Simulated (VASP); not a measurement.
**Be2Cd2S: single point with PBE**

Crystal: Be2Cd2S.

```xyz
5
Lattice="3.1580 0.0000 0.0000 0.0000 4.9552 0.0000 0.0000 0.0000 6.9925" Properties=species:S:1:pos:R:3 pbc="T T T"
Be    0.0000    1.0444    0.0000
Be    0.0000    3.9107    0.0000
Cd    1.5790    0.0000    2.1030
Cd    1.5790    0.0000    4.8894
S     1.5790    2.4776    0.0000
```

The cell was generated, and may not be a known phase.

```yaml
Program: VASP 6.6.1
Task: single point
Functional: PBE
Potentials_or_basis: VASP PAW PBE potentials, release 64 (Be, Cd, S)
Cutoff: 520 eV
k_mesh: 12 × 8 × 6
Occupations: gaussian, width 0.1 eV
Spin: no spin polarisation
```

```
Pressure               : 0.1 GPa
Largest force          : 0.010 eV/Å
Band gap on the k mesh : zero (bands 17 and 18 overlap by 1.79 eV)
```

Forces in eV/Å, atoms in the order of the input:
```
Be   0.000  0.002  0.000
Be   0.000 -0.002  0.000
Cd   0.000  0.000 -0.010
Cd   0.000  0.000  0.010
S    0.000  0.000  0.000
```

Levels at points of the mesh, in eV from the Fermi level:
```csv
k point,band 15,band 16,band 17,band 18,band 19,band 20
"(0.00, 0.00, 0.00)",-3.31,-3.28,-1.34,0.96,2.29,3.02
"(0.50, 0.00, 0.00)",-2.87,-2.17,-1.15,0.00,0.71,1.58
"(0.00, 0.50, 0.00)",-4.03,-3.16,-1.96,-0.45,2.98,3.15
"(0.50, 0.50, 0.00)",-3.27,-0.74,-0.37,0.56,1.52,1.93
"(0.00, 0.00, 0.50)",-3.29,-3.28,0.24,0.65,0.69,3.21
"(0.50, 0.00, 0.50)",-2.44,-1.97,-1.77,-0.69,0.72,3.35
"(0.00, 0.50, 0.50)",-3.16,-2.77,-0.55,1.04,1.20,1.44
"(0.50, 0.50, 0.50)",-3.10,-1.36,-1.28,1.31,1.42,2.52
```

It took 9.8 min on 1 thread of Intel Xeon 8259CL (shared host), peak memory 0.47 GiB.
